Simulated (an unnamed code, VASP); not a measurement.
# Ir in VASP and in the unnamed code

The input INCAR:

```
SYSTEM = Ir
ALGO     = Fast           ! electronic algorithm
EDIFF    = 1E-6           ! SCF threshold, eV
ENCUT    = 520            ! plane-wave cutoff, eV
ISIF     = 2              ! what is computed and relaxed
ISMEAR   = 0              ! smearing method
LASPH    = .True.         ! aspherical terms in the spheres
LCHARG   = .False.        ! write CHGCAR
LREAL    = .False.        ! projectors in reciprocal space
LWAVE    = .False.        ! write WAVECAR
NBANDS   = 16             ! bands
NELM     = 80             ! most SCF steps
PREC     = Accurate       ! precision mode
SIGMA    = 0.15           ! smearing width, eV
```

The input KPOINTS:

```
k-points
0
Gamma
  16 16 12
  0 0 0
```

File POSCAR:

```
Ir
1.0
    0.0000000000     -1.9054060557     -1.9054060557
    0.0000000000      1.9054060557     -1.9054060557
    3.8108121114      0.0000000000      0.0000000000
Ir
2
Direct
    0.5251914808      0.4748085192      0.5000000000
   -0.0251914808      0.0251914808      0.0000000000
```

Input for the unnamed code:

```yaml
crystal:
  lattice:
    - [0.0, -1.9054060557, -1.9054060557]
    - [0.0, 1.9054060557, -1.9054060557]
    - [3.8108121114, 0.0, 0.0]
  atoms:
    - { symbol: Ir, position: [0.5251914808, 0.4748085192, 0.5] }
    - { symbol: Ir, position: [-0.0251914808, 0.0251914808, 0.0] }
basis:
  ecutwfc: 420
kpoints:
  mp_grid: { grid: [16, 16, 12] }
hamiltonian:
  xc: lda
  pseudopotentials: { kind: paw, paw: { folder: soft_1 } }
scf:
  occupations: { method: gaussian, width: 0.15 }
output:
  forces: true
  stress: true
  eigenvalues: true
```

Change from the starting cell: mode 4 frozen in at -0.096 Å and mode 6 at +0.000 Å (largest displacements).

Alike in both runs: task single point; functional LDA; k mesh 16 × 16 × 12; occupations gaussian, width 0.15 eV; no spin polarisation.

|  | VASP | unnamed code |
| --- | --- | --- |
| version | VASP 6.6.1 | unnamed code |
| potentials or method | VASP PAW LDA potentials, release 64 (Ir) | scalar-relativistic, plane waves, PAW |
| plane-wave cutoff (eV) | 520 | 420 |
| valence electrons in the cell | 18 | 34 |

|  | VASP | unnamed code | unnamed code less VASP |
| --- | --- | --- | --- |
| gap on the k mesh at the Fermi level (eV) | none | none | - |
| pressure (GPa) | 6.6 | 3.9 | -2.71 |
| traceless stress, the component that is largest in VASP (GPa) | -5.62 | -5.60 | +0.015 |
| rms of the force components (eV/Å) | 0.937 | 0.917 | -0.0199 |

The unnamed code warns that its potentials were made for another functional, while VASP's fit it. LDA's correlation is that of Perdew and Zunger in VASP and of Perdew and Wang (1992) in the unnamed code. Atom by atom the forces differ by 0.020 eV/Å (rms over components). A gap of «none» marks a metal or a gap that the smearing closes. VASP's potentials hold 18 valence electrons a cell and the unnamed code's 34, so a difference there can come from the potentials and not from the codes.

Spin-orbit coupling is off throughout.

How long it took:

|  | VASP | unnamed code |
| --- | --- | --- |
| wall time | not given | 15 s |
| run on | 1 core | 2 threads |
| processor | AMD EPYC 9R45 (Zen 5) | Arm Neoverse N1 |
| launch command | `mpirun -np 1 vasp_std > vasp.out` | `dft run input.yaml --threads 2 --pin off --max-ram 4096MiB --backend cpu --events-out ev --progress --plain --runs-dir out` |

Each run was timed once on a host shared with other jobs, which can slow it. A run may also have computed things that aren't shown. The unnamed code was a development build. These times show the scale of the cost.
